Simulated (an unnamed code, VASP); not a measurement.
## One calculation of BaTe, two programs

```xyz
2
Lattice="4.2625 0.0000 0.0000 0.0000 4.2625 0.0000 0.0000 0.0000 4.2625" Properties=species:S:1:pos:R:3 pbc="T T T"
Ba    0.0000    0.0000    0.0000
Te    2.1312    2.1312    2.1312
```

Alike in both runs: task relaxation of cell and atoms; functional PBE; k mesh 6 × 6 × 6; occupations gaussian, width 0.02 eV; no spin polarisation.

|  | VASP | unnamed code |
| --- | --- | --- |
| version | VASP 6.6.1 | unnamed code |
| potentials or method | VASP PAW PBE potentials, release 64 (Ba_sv, Te) | scalar-relativistic, plane waves, PAW |
| plane-wave cutoff (eV) | 500 | 420 |
| valence electrons in the cell | 16 | 26 |

```tsv
	VASP	unnamed code	unnamed code less VASP
gap on the k mesh at the Fermi level, each at its own relaxed structure (eV)	0.79	0.86	+0.068
relaxed volume (Å³/atom)	38.80	38.24	-0.562
relaxed length of the cell vector where the two differ most in proportion (Å)	4.265	4.245	-0.0207
```

VASP's potentials hold 16 valence electrons a cell and the unnamed code's 26, so a difference there can come from the potentials and not from the codes.

Spin-orbit coupling is off throughout.

Run times:

- unnamed code: 7.9 s of wall time on 1 thread of an Arm Neoverse V2, started by `dft run input.yaml --threads 1 --pin off --max-ram 2560MiB --backend cpu --events-out ev --progress --plain --runs-dir out`.

Each run was timed once on a host shared with other jobs, which can slow it. The unnamed code's time covers its whole relaxation, of 4 steps. The unnamed code was a development build. These times show the scale of the cost.
